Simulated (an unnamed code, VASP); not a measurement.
**Two plane-wave programs on KBr**

Contents of POSCAR:

```
KBr
1.0
    0.0000000000      3.3000000000      3.3000000000
    3.3000000000      0.0000000000      3.3000000000
    3.3000000000      3.3000000000      0.0000000000
Br K
1 1
Direct
    0.5000000000      0.5000000000      0.5000000000
    0.0000000000      0.0000000000      0.0000000000
```

File INCAR.step1:

```
SYSTEM = KBr
  PREC = Accurate
  ENCUT = 520
  EDIFF = 1E-5
  ISMEAR = -1
  SIGMA = 0.05
  LREAL = .False.
  LASPH = .True.
  NELM = 80
  ALGO = Normal
  ISIF = 2
  LWAVE = .True.
  LCHARG = .False.
  GGA = PE
  NBANDS = 15
```

The input INCAR.step2:

```
SYSTEM = KBr
  PREC = Accurate
  ENCUT = 520
  EDIFF = 1E-7
  ISMEAR = -1
  SIGMA = 0.05
  LREAL = .False.
  LASPH = .True.
  NELM = 80
  ALGO = Normal
  ISIF = 2
  LWAVE = .False.
  LCHARG = .False.
  GGA = PE
  LHFCALC = .True.
  AEXX = 0.5
  HFSCREEN = 0.2
  PRECFOCK = Normal
  ISTART = 1
  NBANDS = 15
```

KPOINTS

```
regular mesh
0
Gamma
  4 4 4
  0 0 0
```

File input.yaml:

```yaml
crystal:
  lattice:
    - [0.0, 3.3, 3.3]
    - [3.3, 0.0, 3.3]
    - [3.3, 3.3, 0.0]
  atoms:
    - { symbol: Br, position: [0.5, 0.5, 0.5] }
    - { symbol: K, position: [0.0, 0.0, 0.0] }
hamiltonian:
  xc: { exchange: pbe, correlation: pbe, exx: { coeff: 0.5, omega: 0.2 } }
  pseudopotentials: { kind: paw }
kpoints:
  mp_grid: { grid: [4, 4, 4] }
scf:
  occupations: { method: fermi_dirac, width: 0.05 }
output:
  forces: true
  stress: true
  eigenvalues: true
```

Alike in both runs: task single point; functional PBE-based screened hybrid with a share of 0.5 of exact exchange and HFSCREEN = 0.2; k mesh 4 × 4 × 4; occupations fermi-dirac, width 0.05 eV; no spin polarisation.

|  | VASP | unnamed code |
| --- | --- | --- |
| version | VASP 6.6.1 | unnamed code |
| potentials or method | VASP PAW PBE potentials, release 64 (Br, K_sv) | unnamed-code PAW |
| plane-wave cutoff (eV) | 520 | 420 |
| valence electrons in the cell | 16 | 16 |

VASP gave:

* gap on the k mesh at the Fermi level (eV): 6.85
* least direct gap on the mesh (eV): 6.85
* pressure (GPa): 0.2

Question: Which values does the unnamed code return?

Answer: gap on the k mesh at the Fermi level (eV): 6.86; least direct gap on the mesh (eV): 6.86; pressure (GPa): 0.2.

VASP's potentials were made for PBE, not for PBE-based screened hybrid. The functional is the same, so the differences come from potentials, cutoffs and numerics.

Time and hardware:

|  | VASP | unnamed code |
| --- | --- | --- |
| wall time | not given | 8.6 s |
| run on | 1 core | 2 threads |
| processor | Intel Xeon 6975P-C (Granite Rapids) | AMD EPYC 7R13 (Zen 3) |
| GPUs | none | 1 NVIDIA H100 GPU |
| launch command | `mpirun -np 1 vasp_std > vasp.out` | not recorded |

Each time is that of a single run on a shared host, so it is rough. A run may also have computed things that aren't shown. The unnamed code was a development build.
